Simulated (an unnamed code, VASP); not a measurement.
**One calculation of CdS, two programs**

```
Cd S
1.0
     0.00000    2.72678    2.72678
     2.72678    0.00000    2.72678
     2.72678    2.72678    0.00000
Cd S
1 1
Cartesian
  0.0000 0.0000 0.0000
  2.7268 2.7268 2.7268
```

Alike in both runs: task single point; functional HSE06; k mesh 4 × 4 × 4; no spin polarisation.

|  | VASP | unnamed code |
| --- | --- | --- |
| version | VASP 6.6.1 | unnamed code |
| potentials or method | VASP PAW PBE potentials, release 64 (Cd, S) | plane waves, PAW |
| plane-wave cutoff (eV) | 520 | 420 |
| occupations | gaussian, width 0.01 eV | fixed |
| valence electrons in the cell | 18 | 26 |

```csv
,VASP,unnamed code,unnamed code less VASP
gap on the k mesh at the Fermi level (eV),1.22,1.24,+0.015
pressure (GPa),0.7,0.4,-0.39
```

VASP's potentials hold 18 valence electrons a cell and the unnamed code's 26, so a difference there can come from the potentials and not from the codes. The unnamed code's warnings: stress exchange threshold loose, stress scf threshold loose.

The k mesh is coarse, so the values compare programs but aren't converged.

Run times:

|  | VASP | unnamed code |
| --- | --- | --- |
| wall time | not given | 4.8 s |
| run on | 1 core | 4 threads |
| processor | Intel Xeon Platinum 8488C (Sapphire Rapids) | not recorded |
| launch command | `mpirun -np 1 vasp_std > vasp.out` | `dft run input.yaml --threads 4 --pin off --max-ram 3686MiB --backend cpu --events-out ev --progress --plain --runs-dir out` |

Each time is that of a single run on a host shared with other jobs, which can slow it. A run may also have computed things that aren't shown. The unnamed code was a development build. These times show the scale of the cost.
